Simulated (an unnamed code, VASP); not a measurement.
One calculation of PtS2, two programs

INCAR

```
SYSTEM = PtS2
  PREC = Accurate
  ENCUT = 400
  EDIFF = 1E-6
  ISMEAR = 0
  SIGMA = 0.05
  LREAL = .False.
  LASPH = .True.
  NELM = 120
  ALGO = Normal
  ISIF = 2
  LWAVE = .False.
  LCHARG = .True.
  LDIPOL = .True.
  IDIPOL = 3
  DIPOL = 0.5 0.5 0.396
  GGA = PE
  IVDW = 12
  LELF = .True.
  LVHAR = .True.
  LVACPOTAV = .True.
  NBANDS = 31
  GGA_COMPAT = .False.
  NELMDL = -8
```

File KPOINTS:

```
regular mesh
0
Gamma
  9 9 1
  0 0 0
```

File POSCAR:

```
PtS2
1.0
    3.5415277692      0.0000000000      0.0000000000
   -1.7707638846      3.0670530163      0.0000000000
    0.0000000000      0.0000000000     22.4670602589
S Pt
4 2
Direct
    0.6666666667      0.3333333333      0.2002932270
    0.3333333333      0.6666666667      0.3108341745
    0.6666666667      1.3333333333      0.4817510615
    1.0000000000      1.0000000000      0.5922920091
    0.0000000000      0.0000000000      0.2555637007
    1.3333333333      1.6666666667      0.5370215353
```

Input for the unnamed code:

```yaml
crystal:
  lattice:
    - [3.5415277692, 0.0, 0.0]
    - [-1.7707638846, 3.0670530163, 0.0]
    - [0.0, 0.0, 22.4670602589]
  atoms:
    - { symbol: S, position: [0.6666666667, 0.3333333333, 0.200293227] }
    - { symbol: Pt, position: [0.0, 0.0, 0.2555637007] }
    - { symbol: S, position: [0.3333333333, 0.6666666667, 0.3108341745] }
    - { symbol: S, position: [0.6666666667, 1.3333333333, 0.4817510615] }
    - { symbol: Pt, position: [1.3333333333, 1.6666666667, 0.5370215353] }
    - { symbol: S, position: [1.0, 1.0, 0.5922920091] }
kpoints:
  mp_grid: { grid: [9, 9, 1] }
hamiltonian:
  xc: pbe
  pseudopotentials: { kind: paw, paw: { folder: soft_1 } }
  dispersion: d3bj
scf:
  occupations: { method: gaussian, width: 0.05 }
  eigensolver: { kind: davidson }
output:
  forces: true
  eigenvalues: true
efield:
  axis: 3
  dipole_correction: true
  ramp_width: 0.04
```

Alike in both runs: task single point; functional PBE; dispersion D3(BJ); k mesh 9 × 9 × 1; occupations gaussian, width 0.05 eV; no spin polarisation.

|  | VASP | unnamed code |
| --- | --- | --- |
| version | VASP 6.6.1 | unnamed code |
| potentials or method | VASP PAW PBE potentials, release 64 (S, Pt) | scalar-relativistic, plane waves, PAW |
| plane-wave cutoff (eV) | 400 | 420 |
| valence electrons in the cell | 44 | 60 |

```tsv
	VASP	unnamed code	unnamed code less VASP
gap on the k mesh at the Fermi level (eV)	1.62	1.62	-0.005
rms of the force components (eV/Å)	0.024	0.028	+0.0039
```

VASP's potentials hold 44 valence electrons a cell and the unnamed code's 60, so a difference there can come from the potentials and not from the codes.

Neither program's run includes spin-orbit coupling.

Run times:

|  | unnamed code | VASP |
| --- | --- | --- |
| wall time | 28 s | not given |
| run on | 1 thread | 1 core |
| processor | Arm Neoverse N1 | Intel Xeon 8259CL |
| launch command | `dft run input.yaml --threads 1 --pin off --max-ram 3072MiB --backend cpu --events-out ev --progress --plain --runs-dir out` | `mpirun -np 1 vasp_std > vasp.out` |

Each time is that of a single run on a host shared with other jobs, which can slow it. A run may also have computed things that aren't shown. The unnamed code was a development build. These times show the scale of the cost.
